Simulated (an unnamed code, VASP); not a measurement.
# Two plane-wave programs on BiTe

Contents of INCAR:

```
  PREC = Accurate
  ENCUT = 520
  EDIFF = 1E-6
  ISMEAR = 0
  SIGMA = 0.15
  LREAL = False
  LASPH = True
  NELM = 100
  ALGO = Normal
  ISIF = 2
  LWAVE = False
  LCHARG = False
  GGA = PS
  NBANDS = 18
```

File KPOINTS:

```
regular mesh
0
Gamma
  16 16 16
```

The input POSCAR:

```
BiTe
1.0
    0.0000000000      3.6767269076      3.1971538327
    2.7175807578      0.0000000000      3.1971538327
    2.7175807578      3.6767269076      0.0000000000
Bi Te
1 1
Direct
    0.0000000000      0.0000000000      0.0000000000
    0.5000000000      0.5000000000      0.5000000000
```

Input for the unnamed code:

```yaml
crystal:
  lattice:
    - [0.0, 3.6767269076, 3.1971538327]
    - [2.7175807578, 0.0, 3.1971538327]
    - [2.7175807578, 3.6767269076, 0.0]
  atoms:
    - { symbol: Bi, position: [0.0, 0.0, 0.0] }
    - { symbol: Te, position: [0.5, 0.5, 0.5] }
basis:
  ecutwfc: 420
kpoints:
  mp_grid: { grid: [16, 16, 16] }
hamiltonian:
  xc: pbesol
scf:
  occupations: { method: gaussian, width: 0.15 }
output:
  forces: true
  stress: true
  eigenvalues: true
  write_density: true
  write_potential: true
  elf: true
  volumetric_format: npy
```

Change from the starting cell: strain -0.1500 x Voigt [1, -1, 0, 0, 0, 0], atoms carried along.

Alike in both runs: task single point; functional PBEsol; k mesh 16 × 16 × 16; occupations gaussian, width 0.15 eV; no spin polarisation.

```csv
,VASP,unnamed code
version,VASP 6.6.1,unnamed code
potentials or method,"VASP PAW PBE potentials, release 64 (Bi_d, Te)","scalar-relativistic, plane waves, PAW"
plane-wave cutoff (eV),520,420
valence electrons in the cell,21,31
```

|  | VASP | unnamed code | unnamed code less VASP |
| --- | --- | --- | --- |
| gap on the k mesh at the Fermi level (eV) | none | none | - |
| pressure (GPa) | 10.4 | 10.5 | +0.05 |
| traceless stress, the component that is largest in VASP (GPa) | 25.07 | 25.14 | +0.075 |

VASP's potentials were made for PBE, not for PBEsol. A gap of «none» marks a metal or a gap that the smearing closes. VASP's potentials hold 21 valence electrons a cell and the unnamed code's 31, so a difference there can come from the potentials and not from the codes.

Neither program's run includes spin-orbit coupling.

How long it took:

- unnamed code: 56 s of wall time on 1 thread of an Arm Neoverse V1, started by `dft run input.yaml --threads 1 --pin off --max-ram 2560MiB --backend cpu --events-out ev --progress --plain --runs-dir out`.

Each time is that of a single run on a shared host, so it is rough. A time includes anything else that the run computed. The unnamed code was a development build. These times show the scale of the cost.
